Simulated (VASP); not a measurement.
The system is TeWO, a slab with vacuum.

```
W O Te
1.0
     3.23642    0.00000    0.00000
    -1.61821    2.80282    0.00000
     0.00000    0.00000   30.64549
W O Te
1 1 1
Direct
  0.33333 0.66667 0.30336
  0.66667 0.33333 0.33734
  0.66667 0.33333 0.24035
```

This cell differs from its parent crystal: strain +2.0%.

Base run:

| Item | Value |
| --- | --- |
| Program | VASP 6.6.1 |
| Functional | PBE |
| Potentials or basis | VASP PAW PBE potentials, release 64 (W_sv, O, Te) |
| Cutoff | 520 eV |
| k mesh | 12 × 12 × 1 |
| Occupations | fermi-dirac, width 0.02 eV |
| Spin | no spin polarisation |

Its results: band gap on the k mesh 0.55 eV, indirect (least direct gap 1.67 eV); largest force 0.403 eV/Å.

Question: The run is repeated on the same cell with these changes: functional from PBE to r2SCAN; occupations from fermi-dirac, width 0.02 eV to gaussian, width 0.01 eV. What comes out?

Answer: Band gap on the k mesh 0.65 eV, indirect (least direct gap 1.81 eV); largest force 0.115 eV/Å.

Caveats: spin-orbit coupling is left out, which moves the levels of the heavy elements; the PAW data sets were made with another functional, which shifts forces and pressure a little (some runs).

A k mesh can miss the band edges.

Wall time of the runs with 3 atoms in the input: PBE single point, 1.9 min; r2SCAN single point, 6.4 min. They ran on one MPI rank of AMD EPYC 9R45 (Zen 5). Launch command: `mpirun -np 1 vasp_std > vasp.out`. This isn't a like-for-like benchmark. The hosts were shared with other jobs.
